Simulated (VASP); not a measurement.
Input of a VASP 6.6.1 run:

Contents of POSCAR:

```
CaO
1.0
    0.0000000000      2.3903322632      2.3903322632
    2.3903322632      0.0000000000      2.3903322632
    2.3903322632      2.3903322632      0.0000000000
Ca O
1 1
Direct
    0.0000000000      0.0000000000      0.0000000000
    0.5000000000      0.5000000000      0.5000000000
```

The input INCAR.step1:

```
SYSTEM = CaO
  PREC = Accurate
  ENCUT = 660
  ISMEAR = 0
  SIGMA = 0.02
  LREAL = .False.
  LASPH = .True.
  NELM = 120
  NBANDS = 15
  GGA = PE
  ALGO = Normal
  EDIFF = 1E-5
  LWAVE = .True.
  LCHARG = .False.
  GGA_COMPAT = .False.
```

Contents of INCAR.step2:

```
SYSTEM = CaO
  PREC = Accurate
  ENCUT = 660
  EDIFF = 1E-6
  ISMEAR = 0
  SIGMA = 0.02
  LREAL = .False.
  LASPH = .True.
  NELM = 120
  ALGO = Normal
  ISIF = 2
  LWAVE = .False.
  LCHARG = .False.
  METAGGA = R2SCAN
  LMIXTAU = .True.
  LUSE_VDW = .True.
  IVDW_NL = 2
  BPARAM = 11.95
  CPARAM = 0.0093
  NBANDS = 15
  ISTART = 1
  GGA_COMPAT = .False.
```

Contents of KPOINTS:

```
Automatic mesh
0
Gamma
  8 8 8
  0 0 0
```

Potentials or basis: VASP PAW PBE potentials, release 64 (Ca_sv, O).

Launch:

```sh
$ cat potpaw_PBE.64/Ca_sv/POTCAR potpaw_PBE.64/O/POTCAR > POTCAR
$ cp INCAR.step1 INCAR
$ mpirun -np 1 vasp_std > vasp.out
$ cp INCAR.step2 INCAR
$ mpirun -np 1 vasp_std > vasp.out
```

(1) What does it give for the band gap on the k mesh?

(2) What does it give for the pressure?

Results:

(1) 4.15 eV (least direct gap 4.52 eV).

(2) 0.9 GPa.

Caveat: the PAW data sets were made with another functional, which shifts forces and pressure a little.

Time and hardware: the VASP run behind this (2 atoms in its input) took 87 s of wall time on one MPI rank of Intel Xeon (Emerald Rapids). The host was shared with other jobs, which can slow a run.
